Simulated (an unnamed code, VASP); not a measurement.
## Ta in VASP and in the unnamed code

```
Ta
1.0
     2.43399   -1.62803    0.00164
     2.43399    1.62803    0.00164
    -0.59272    0.00000    4.86957
Ta
2
Direct
  0.23359 0.23359 0.26275
  0.76641 0.76641 0.73725
```

Alike in both runs: task relaxation of cell and atoms; functional PBE; k mesh 8 × 8 × 4; occupations gaussian, width 0.1 eV; no spin polarisation.

|  | VASP | unnamed code |
| --- | --- | --- |
| version | VASP 6.6.1 | unnamed code |
| potentials or method | VASP PAW PBE potentials, release 64 (Ta_pv), cutoff 600 eV | scalar-relativistic, plane waves, PAW |
| valence electrons in the cell | 22 | 26 |

|  | VASP | unnamed code | unnamed code less VASP |
| --- | --- | --- | --- |
| gap on the k mesh at the Fermi level, each at its own relaxed structure (eV) | none | none | - |
| relaxed volume (Å³/atom) | 18.24 | 18.22 | -0.022 |
| relaxed length of the cell vector where the two differ most (Å) | 4.695 | 4.693 | -0.0025 |

A gap of «none» marks a metal or a gap that the smearing closes. VASP's potentials hold 22 valence electrons a cell and the unnamed code's 26, so a difference there can come from the potentials and not from the codes.

Neither program's run includes spin-orbit coupling.

How long it took:

- unnamed code: 6.1 s of wall time on 2 threads of an Intel Xeon Platinum 8488C (Sapphire Rapids), started by `dft run input.yaml --threads 2 --pin off --max-ram 5120MiB --backend cpu --events-out ev --progress --plain --runs-dir out`.

Each time is that of a single run on a host shared with other jobs, which can slow it. The unnamed code's time covers its whole relaxation, of 6 steps. The unnamed code was a development build. These times show the scale of the cost.
